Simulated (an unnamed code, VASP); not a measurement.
## One calculation of Na3I2, two programs

```
CELL_PARAMETERS angstrom
6.93184 0.00000 0.00000
-3.46592 6.00315 0.00000
0.00000 0.00000 9.22046
ATOMIC_POSITIONS crystal
Na 0.69584 0.69584 0.00000
Na 0.30416 0.00000 0.00000
Na 0.00000 0.30416 0.00000
I 0.00000 0.00000 0.23623
I 0.00000 0.00000 0.76377
```

Alike in both runs: functional PBE; k mesh 6 × 6 × 6; occupations gaussian, width 0.1 eV; no spin polarisation.

The unnamed code relaxed the structure, and its values are those at the end. VASP's run is a single point on that final structure, the one shown.

|  | VASP | unnamed code |
| --- | --- | --- |
| version | VASP 6.6.1 | unnamed code |
| potentials or method | VASP PAW PBE potentials, release 64 (Na_pv, I) | scalar-relativistic, plane waves, PAW |
| plane-wave cutoff (eV) | 520 | 420 |
| valence electrons in the cell | 35 | 61 |

```csv
,VASP,unnamed code,unnamed code less VASP
gap on the k mesh at the Fermi level (eV),none,none,-
pressure (GPa),0.0,0.0,-0.01
rms of the force components (eV/Å),0.004,0.001,-0.0028
```

A gap of «none» marks a metal or a gap that the smearing closes. With one functional, cell and mesh, what is left measures potentials, basis and numerics. VASP's potentials hold 35 valence electrons a cell and the unnamed code's 61, so a difference there can come from the potentials and not from the codes.

Neither program's run includes spin-orbit coupling.

Cost of the runs:

- unnamed code: 174 s of wall time on 1 thread of an AMD EPYC 9B14 (Zen 4), started by `dft run input.yaml --threads 1 --pin off --max-ram 2560MiB --backend cpu --events-out ev --progress --plain --runs-dir out`.

Each run was timed once on a shared host, so it is rough. The unnamed code's time covers its whole relaxation, of 9 steps. The unnamed code was a development build.
